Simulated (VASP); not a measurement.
Runs of VASP 6.6.1 on Si. The structure is that of space group Fd-3m (No. 227), or close to it. The cells are those of the table. 

| task | cell | k mesh | smearing | gap on the mesh (eV) | pressure (GPa) |
| --- | --- | --- | --- | --- | --- |
| single point | a = 3.820 Å, angles 60.0°, 2 atoms | 12 × 12 × 12 | gaussian 0.02 eV | 0.44 | 0.0 |
| single point | a = 3.820 Å, angles 60.0°, 2 atoms | 8 × 8 × 8 | gaussian 0.02 eV | 0.49 | (a) |
| single point | a = 3.849 Å, angles 60.0°, 2 atoms | 6 × 6 × 6 | gaussian 0.1 eV | 0.61 | -2.0 |
| relaxation of cell and atoms | relaxed from a = 3.820 Å, angles 60.0°, 2 atoms | 12 × 12 × 12 | gaussian 0.02 eV | 0.44 | 0.0 |

Alike in all rows: level LDA; potentials or basis VASP PAW LDA potentials, release 64 (Si); no spin polarisation; cutoff (eV) 500.

Task: Estimate the missing entries.

Result: (a) 0.1.

A k mesh can miss the band edges.

Wall-clock times with 2 atoms in the input: LDA single point (3 runs), 8.9 to 28 s each; LDA cell relaxation, 45 s. They ran on one MPI rank of Intel Xeon 8259CL. Each time covers all that its run computed. The hosts were shared with other jobs, which can slow a run.
